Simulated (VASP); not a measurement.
LiCl: single point with r2SCAN

LiCl:

```xyz
2
Lattice="0.0000 2.5560 2.5560 2.5560 0.0000 2.5560 2.5560 2.5560 0.0000" Properties=species:S:1:pos:R:3 pbc="T T T"
Li    0.0000    0.0000    0.0000
Cl    2.5560    2.5560    2.5560
```

| Quantity | Value |
| --- | --- |
| Program | VASP 6.6.1 |
| Task | single point |
| Functional | r2SCAN |
| Potentials or basis | VASP PAW PBE potentials, release 64 (Li_sv, Cl) |
| Cutoff | 830 eV |
| k mesh | 4 × 4 × 4 |
| Occupations | gaussian, width 0.01 eV |
| Spin | no spin polarisation |
| Dipole correction | no |
| Further INCAR settings | ALGO = Normal; EDIFF = 1e-06; NBANDS = 12 |

```yaml
Pressure: -0.4 GPa
Band_gap_on_the_k_mesh: 7.36 eV
```

Levels at points of the mesh, in eV from the valence-band top:
| k point | band 3 | band 4 | band 5 | band 6 | band 7 | band 8 |
| --- | --- | --- | --- | --- | --- | --- |
| (0.00, 0.00, 0.00) | 0.00 | 0.00 | 0.00 | 7.36 | 12.67 | 12.67 |
| (0.50, 0.00, 0.00) | -2.89 | -0.28 | -0.28 | 7.54 | 10.31 | 10.31 |
| (0.50, 0.50, 0.00) | -2.98 | -1.14 | -1.14 | 8.78 | 8.91 | 13.66 |

It took 28 s on 1 thread of Intel(R) Xeon(R) Platinum 8375C CPU @ 2.90GHz (Ice Lake), with other jobs on the host, peak memory 0.21 GiB.

Caveat: the k points lie up to 0.53 Å⁻¹ apart; the PAW data sets were made with another functional, which shifts forces and pressure a little. r2SCAN opens gaps a little over a GGA but as a rule still falls short of measured ones.
